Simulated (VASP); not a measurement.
# TiB (Cm) in VASP: notebook, part 2 of 2

VASP 6.6.1.

## Step 4: Single point, PBEsol

File INCAR:

```
SYSTEM = TiB
  ALGO = Normal
  EDIFF = 1E-6
  ENCUT = 500
  GGA = PS
  GGA_COMPAT = .False.
  ISIF = 2
  ISMEAR = 0
  LASPH = .True.
  LCHARG = .False.
  LREAL = .False.
  LWAVE = .False.
  NBANDS = 14
  NELM = 120
  PREC = Accurate
  SIGMA = 0.15
```

File KPOINTS:

```
k-points
0
Gamma
  20 20 20
  0 0 0
```

File POSCAR:

```
TiB
1.0
    0.0000000000      2.1010000000      2.1010000000
    2.1010000000      0.0000000000      2.1010000000
    2.1010000000      2.1010000000      0.0000000000
Ti B
1 1
Direct
    0.7500000000      0.7500000000      0.7500000000
    0.0168278625      0.0000000000      0.0000000000
```

Potentials or basis: VASP PAW PBE potentials, release 64 (Ti_sv, B).

The run is started by

```bash
> cat potpaw_PBE.64/Ti_sv/POTCAR potpaw_PBE.64/B/POTCAR > POTCAR
> mpirun -np 1 vasp_std > vasp.out
```

OUTCAR:

```text
SYSTEM = TiB
   EDIFF = 1E-6
   ENCUT = 500
   GGA = PS
   ISIF = 2
   ISMEAR = 0
   LASPH = .True.
   LREAL = .False.
   NELM = 120
   PREC = Accurate

 ion  position               nearest neighbor table
   1  0.750  0.750  0.750-   2 1.78   2 1.82   2 1.82   2 1.86
   2  0.017  0.000  0.000-   1 1.78   1 1.82   1 1.82   1 1.86

  LATTYP: Found a face centered cubic cell.
 ALAT       =     4.2020000000

  Lattice vectors:

 A1 = (   0.0000000000,   2.1010000000,   2.1010000000)
 A2 = (   2.1010000000,   0.0000000000,   2.1010000000)
 A3 = (   2.1010000000,   2.1010000000,   0.0000000000)

Analysis of symmetry for initial positions (statically):
=====================================================================
 Subroutine PRICEL returns:
 Original cell was already a primitive cell.

 Routine SETGRP: Setting up the symmetry group for a
 face centered cubic supercell.

 Subroutine GETGRP returns: Found  2 space group operations
 (whereof  2 operations were pure point group operations)
 out of a pool of 48 trial point group operations.

The static configuration has the point symmetry C_1h.

Analysis of symmetry for dynamics (positions and initial velocities):
=====================================================================
 Subroutine PRICEL returns:
 Original cell was already a primitive cell.

 Routine SETGRP: Setting up the symmetry group for a
 face centered cubic supercell.

 Subroutine GETGRP returns: Found  2 space group operations
 (whereof  2 operations were pure point group operations)
 out of a pool of 48 trial point group operations.

The dynamic configuration has the point symmetry C_1h.

 Subroutine INISYM returns: Found  2 space group operations
 (whereof  2 operations are pure point group operations),
 and found     1 'primitive' translations

----------------------------------------------------------------------------------------

                                     Primitive cell

  volume of cell :      18.5485

  direct lattice vectors                    reciprocal lattice vectors
     0.000000000  2.101000000  2.101000000    -0.237981913  0.237981913  0.237981913
[... 119 lines left out ...]
  energy-cutoff  :      500.00
  volume of cell :       18.55
 maximum number of plane-waves:       495
 NGX is ok and might be reduce to    24
   NGX = 11   NGY = 11   NGZ = 11

 number of electron      14.9999998 magnetization

 Free energy of the ion-electron system (eV)
  ---------------------------------------------------
  ext. energy  EPLUGINS =         0.00000000
  ---------------------------------------------------
  free energy    TOTEN  =       -11.07491403 eV

  energy without entropy =      -11.06545981  energy(sigma->0) =      -11.07018692

 E-fermi :   9.1953     XC(G=0): -12.9086

 val. band max:        9.1952690041   @ k =   0.3500  -0.4500   0.2500
 cond. band min:       9.1958851586   @ k =   0.0500   0.3500  -0.2500
 fundamental gap:      0.0006161545
 Fermi energy:         9.1953023462

 k-point     1 :       0.0000    0.0000    0.0000
  band No.  band energies     occupation
      1     -45.4460      2.00000
      2     -21.6920      2.00000
      3     -21.6424      2.00000
      4     -21.6044      2.00000
      5       0.1795      2.00000
      6       7.1787      2.00000
      7       7.2491      2.00000
      8       7.3581      2.00000
      9      12.4391      0.00000
     10      12.4428      0.00000
     11      21.1234      0.00000
     12      21.7355      0.00000
     13      21.9912      0.00000
     14      22.5524      0.00000
[... 377 lines left out ...]
      1     -45.3391      2.00000
      2     -22.3655      2.00000
      3     -21.7920      2.00000
      4     -21.7135      2.00000
      5       3.2307      2.00000
      6       6.6199      2.00000
      7       7.8457      2.00000
      8       8.0664      2.00000
      9      12.8776      0.00000
     10      13.0852      0.00000
     11      15.9059      0.00000
     12      19.7741      0.00000
     13      19.9722      0.00000
     14      21.7167      0.00000

 [... further k-points ...]

------------------------ aborting loop because EDIFF is reached ----------------------------------------

  FORCE on cell =-STRESS in cart. coord.  units (eV):
  Direction    XX          YY          ZZ          XY          YZ          ZX
  --------------------------------------------------------------------------------------
  -------------------------------------------------------------------------------------
  Total       13.0613618     12.9716757     12.9716757     -1.1311605      0.0344949     -1.1311605
  in kB     1128.2124502   1120.4655593   1120.4655593    -97.7072206      2.9795921    -97.7072184
  external PRESSURE =    1123.0478563 kB  Pullay stress =       0.0000000 kB

 VOLUME and BASIS-vectors are now :
 -----------------------------------------------------------------------------
  energy-cutoff  :      500.00
  volume of cell :       18.55
      direct lattice vectors                 reciprocal lattice vectors
     0.000000000  2.101000000  2.101000000    -0.237981913  0.237981913  0.237981913
     2.101000000  0.000000000  2.101000000     0.237981913 -0.237981913  0.237981913
     2.101000000  2.101000000  0.000000000     0.237981913  0.237981913 -0.237981913

 POSITION                                       TOTAL-FORCE (eV/Angst)
 -----------------------------------------------------------------------------------
      3.15150      3.15150      3.15150        -0.101514      0.762408      0.762408
      0.00000      0.03536      0.03536         0.101514     -0.762408     -0.762408
 -----------------------------------------------------------------------------------
    total drift:                               -0.000007      0.000015      0.000015

  FREE ENERGIE OF THE ION-ELECTRON SYSTEM (eV)
  ---------------------------------------------------
  free  energy   TOTEN  =       -11.0749140348 eV

  energy  without entropy=      -11.0654598051  energy(sigma->0) =      -11.07018692
```

Wall time 16 min (1 thread of Oxide Virtual Turin-like, shared host); peak memory 0.59 GiB.

What came out:

```
Free energy            : -11.0749 eV
Pressure               : 112.3 GPa
Largest force          : 1.083 eV/Å
Band gap on the k mesh : zero (an odd number of electrons rules out a gap without spin polarisation)
```

Forces in eV/Å, atoms in the order of the input:
```
Ti  -0.102  0.762  0.762
B    0.102 -0.762 -0.762
```

Caveat: the cell differs from its parent crystal (all B atoms moved -0.050 Å, as atom 2 towards its neighbour atom 2 (B) at 2.971 Å); the cell stands under pressure; the PAW data sets were made with another functional, which shifts forces and pressure a little; an odd number of electrons without spin polarisation forces a metal; a magnetic or distorted state may lie lower.

## Step 5: Summary

```tsv
cell	gap on the mesh (eV)	pressure (GPa)	largest force (eV/Å)
as given, atomic positions A	none	112.7	2.16
as given, atomic positions B	none	112.5	1.62
as given, atomic positions C	none	112.3	1.08
```

Alike in all rows: task single point; level PBEsol; potentials or basis VASP PAW PBE potentials, release 64 (Ti_sv, B); no spin polarisation; k mesh 20 × 20 × 20; cutoff (eV) 500; smearing gaussian 0.15 eV.

Caveats: the cell stands under pressure; the PAW data sets were made with another functional, which shifts forces and pressure a little; an odd number of electrons without spin polarisation forces a metal; a magnetic or distorted state may lie lower.

Absolute energies hang on the potentials; compare differences alone.
